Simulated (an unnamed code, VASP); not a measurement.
**One calculation of WSe, two programs**

```
W Se
1.0
     0.00000    2.79233    2.79233
     2.79233    0.00000    2.79233
     2.79233    2.79233    0.00000
W Se
1 1
Direct
  0.00000 0.00000 0.00000
  0.25000 0.25000 0.25000
```

Alike in both runs: task single point; functional PBEsol; k mesh 14 × 14 × 14; occupations gaussian, width 0.1 eV; collinear spin.

|  | VASP | unnamed code |
| --- | --- | --- |
| version | VASP 6.6.1 | unnamed code |
| potentials or method | VASP PAW PBE potentials, release 64 (W_sv, Se) | scalar-relativistic, plane waves, PAW |
| plane-wave cutoff (eV) | 520 | 420 |
| valence electrons in the cell | 20 | 30 |

The unnamed code gave:

- gap on the k mesh at the Fermi level (eV): none
- pressure (GPa): 0.0
- net moment per atom (μB): 0.00

Task: Estimate VASP's values.

Result: gap on the k mesh at the Fermi level (eV): none; pressure (GPa): 0.4; net moment per atom (μB): 0.00.

VASP's potentials were made for PBE, not for PBEsol. A gap of «none» marks a metal or a gap that the smearing closes. VASP's potentials hold 20 valence electrons a cell and the unnamed code's 30, so a difference there can come from the potentials and not from the codes. The unnamed code's warnings: seeded moment not kept.

Spin-orbit coupling is off throughout.

Run times:

- unnamed code: 23 s of wall time on 1 thread of an Intel Xeon 6975P-C (Granite Rapids), started by `dft run input.yaml --threads 1 --pin off --max-ram 2560MiB --backend cpu --events-out ev --progress --plain --runs-dir out`.

Each run was timed once on a shared host, so it is rough. A time includes anything else that the run computed. The unnamed code was a development build. These times show the scale of the cost.
